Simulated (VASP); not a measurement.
Input of a VASP 6.6.1 run:

Contents of INCAR:

```
SYSTEM = Ni3Bi
PREC = Accurate
ENCUT = 600
EDIFF = 1E-6
ISMEAR = 0
SIGMA = 0.1
LREAL = .False.
LASPH = .True.
NELM = 200
ALGO = Normal
ISIF = 2
LWAVE = .False.
LCHARG = .False.
ISPIN = 2
MAGMOM = 0.08 0.08 0.08 0.01
LORBIT = 11
LMAXMIX = 4
GGA = PE
NBANDS = 34
NELECT = 44.5
ISYM = 0
GGA_COMPAT = .False.
```

KPOINTS

```
Automatic mesh
0
Gamma
  5 1 2
  0 0 0
```

File POSCAR:

```
Ni3Bi
1.0
    3.8220070000      0.0000000000      0.0000000000
    0.0000000000      3.8220070000      0.0000000000
    0.0000000000      0.0000000000      3.8220070000
Ni Bi
3 1
Direct
    0.0000000000      0.5000000000      0.5000000000
    0.5000000000      0.0000000000      0.5000000000
    0.5000000000      0.5000000000      0.0000000000
    0.0000000000      0.0000000000      0.0000000000
```

Potentials or basis: VASP PAW PBE potentials, release 64 (Ni, Bi_d).

The run is started by

```console
$ cat potpaw_PBE.64/Ni/POTCAR potpaw_PBE.64/Bi_d/POTCAR > POTCAR
$ mpirun -np 1 vasp_std > vasp.out
```

Problem. Predict the site moments.

Solution. Ni +0.17, +0.12, +0.28; Bi -0.00 μB.

Problem. Estimate the net moment.

Solution. 0.55 μB per cell.

Time and hardware: the PBE single point behind this (4 atoms in its input) took 62 s on one MPI rank of Intel Xeon 8481C. The host was shared with other jobs, which can slow a run.
